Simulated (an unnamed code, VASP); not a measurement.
**One calculation of In3Sb2As, two programs**

```
In Sb As
1.0
     5.50213    0.00000    0.00000
    -2.75106    4.76498    0.00000
     0.00000    0.00000    6.06472
In Sb As
3 2 1
Direct
  0.33333 0.66667 0.50000
  0.66667 0.33333 0.50000
  0.00000 0.00000 0.00000
  0.33333 0.66667 0.00000
  0.66667 0.33333 0.00000
  0.00000 0.00000 0.50000
```

Alike in both runs: functional PBE; k mesh 4 × 4 × 3; occupations gaussian, width 0.2 eV; no spin polarisation.

The unnamed code relaxed the structure, and its values are those at the end. VASP's run is a single point on that final structure, the one shown.

|  | VASP | unnamed code |
| --- | --- | --- |
| version | VASP 6.6.1 | unnamed code |
| potentials or method | VASP PAW PBE potentials, release 64 (In_d, Sb, As) | scalar-relativistic, plane waves, PAW |
| plane-wave cutoff (eV) | 520 | 420 |
| valence electrons in the cell | 54 | 84 |

```csv
,VASP,unnamed code,unnamed code less VASP
gap on the k mesh at the Fermi level (eV),none,none,-
pressure (GPa),-0.2,-0.2,+0.03
```

A gap of «none» marks a metal or a gap that the smearing closes. VASP's potentials hold 54 valence electrons a cell and the unnamed code's 84, so a difference there can come from the potentials and not from the codes.

Spin-orbit coupling is off throughout.

Run times:

- unnamed code: 26 s of wall time on 1 thread of an Arm Neoverse V1, started by `dft run input.yaml --threads 1 --pin off --max-ram 2560MiB --backend cpu --events-out ev --progress --plain --runs-dir out`.

Each time is that of a single run on a shared host, so it is rough. The unnamed code's time covers its whole relaxation, of 5 steps. The unnamed code was a development build. These times show the scale of the cost.
